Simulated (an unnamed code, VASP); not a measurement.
## Al2InN3: VASP beside the unnamed code

File INCAR:

```
SYSTEM = Al2InN3
ALGO = Normal ; EDIFF = 1E-6
ENCUT = 520 ; GGA = PE
ISIF = 2 ; ISMEAR = 0
LASPH = .TRUE. ; LCHARG = .FALSE.
LREAL = .FALSE. ; LWAVE = .FALSE.
NBANDS = 46 ; NELM = 80
PREC = Accurate ; SIGMA = 0.05
```

Contents of KPOINTS:

```
k-points
0
G
  6 6 6
  0 0 0
```

Contents of POSCAR:

```
Al2InN3
1.0
    4.7644139080     -2.8904712571      0.0000000000
    4.7644139080      2.8904712571      0.0000000000
    0.0000000000      0.0000000000      5.0866282720
Al In N
4 2 6
Direct
    0.0084427086      0.3348641725      0.9917411822
    0.6651358275      0.9915572914      0.9917411822
    0.9915572914      0.6651358275      0.4917411822
    0.3348641725      0.0084427086      0.4917411822
    0.3220722962      0.6779277038      0.9869930315
    0.6779277038      0.3220722962      0.4869930315
    0.0367610679      0.3336262977      0.3556963910
    0.6663737023      0.9632389321      0.3556963910
    0.9632389321      0.6663737023      0.8556963910
    0.3336262977      0.0367610679      0.8556963910
    0.2982358752      0.7017641248      0.4061317922
    0.7017641248      0.2982358752      0.9061317922
```

Input for the unnamed code:

```yaml
crystal:
  lattice:
    - [4.764413908, -2.8904712571, 0.0]
    - [4.764413908, 2.8904712571, 0.0]
    - [0.0, 0.0, 5.086628272]
  atoms:
    - { symbol: Al, position: [0.0084427086, 0.3348641725, 0.9917411822] }
    - { symbol: Al, position: [0.6651358275, 0.9915572914, 0.9917411822] }
    - { symbol: Al, position: [0.9915572914, 0.6651358275, 0.4917411822] }
    - { symbol: Al, position: [0.3348641725, 0.0084427086, 0.4917411822] }
    - { symbol: In, position: [0.3220722962, 0.6779277038, 0.9869930315] }
    - { symbol: In, position: [0.6779277038, 0.3220722962, 0.4869930315] }
    - { symbol: "N", position: [0.0367610679, 0.3336262977, 0.355696391] }
    - { symbol: "N", position: [0.6663737023, 0.9632389321, 0.355696391] }
    - { symbol: "N", position: [0.9632389321, 0.6663737023, 0.855696391] }
    - { symbol: "N", position: [0.3336262977, 0.0367610679, 0.855696391] }
    - { symbol: "N", position: [0.2982358752, 0.7017641248, 0.4061317922] }
    - { symbol: "N", position: [0.7017641248, 0.2982358752, 0.9061317922] }
basis:
  ecutwfc: 520.0
kpoints:
  mp_grid: { grid: [6, 6, 6] }
hamiltonian:
  xc: pbe
  pseudopotentials: { kind: paw, paw: { folder: soft_1 } }
scf:
  occupations: { method: gaussian, width: 0.05 }
output:
  forces: true
  stress: true
  eigenvalues: true
```

Change from the starting cell: volume 11.675 Å^3 an atom, stretch along b over the lengths across it, relative to the relaxed cell 1.0549.

Alike in both runs: task single point; functional PBE; k mesh 6 × 6 × 6; occupations gaussian, width 0.05 eV; no spin polarisation.

```csv
,VASP,unnamed code
version,VASP 6.6.1,unnamed code
potentials or method,"VASP PAW PBE potentials, release 64 (Al, In_d, N)","scalar-relativistic, plane waves, PAW"
plane-wave cutoff (eV),520,520
valence electrons in the cell,68,68
```

|  | VASP | unnamed code | unnamed code less VASP |
| --- | --- | --- | --- |
| gap on the k mesh at the Fermi level (eV) | 2.33 | 2.33 | -0.001 |
| least direct gap on the mesh (eV) | 2.33 | 2.33 | -0.001 |
| pressure (GPa) | 7.9 | 7.9 | +0.04 |
| traceless stress, the component that is largest in VASP (GPa) | -10.98 | -10.91 | +0.070 |
| rms of the force components (eV/Å) | 0.336 | 0.334 | -0.0018 |

Atom by atom the forces differ by 0.010 eV/Å (rms over components). The functional is the same, so the differences come from potentials, cutoffs and numerics.

Time and hardware:

|  | VASP | unnamed code |
| --- | --- | --- |
| wall time | not given | 11 s |
| run on | 1 core | 4 threads |
| processor | Intel Xeon 6975P-C (Granite Rapids) | Arm Neoverse V1 |
| launch command | `mpirun -np 1 vasp_std > vasp.out` | `dft run input.yaml --threads 4 --pin off --max-ram 8192MiB --backend cpu --events-out ev --progress --plain --runs-dir out` |

Each run was timed once on a host shared with other jobs, which can slow it. A run may also have computed things that aren't shown. The unnamed code was a development build. These times show the scale of the cost.
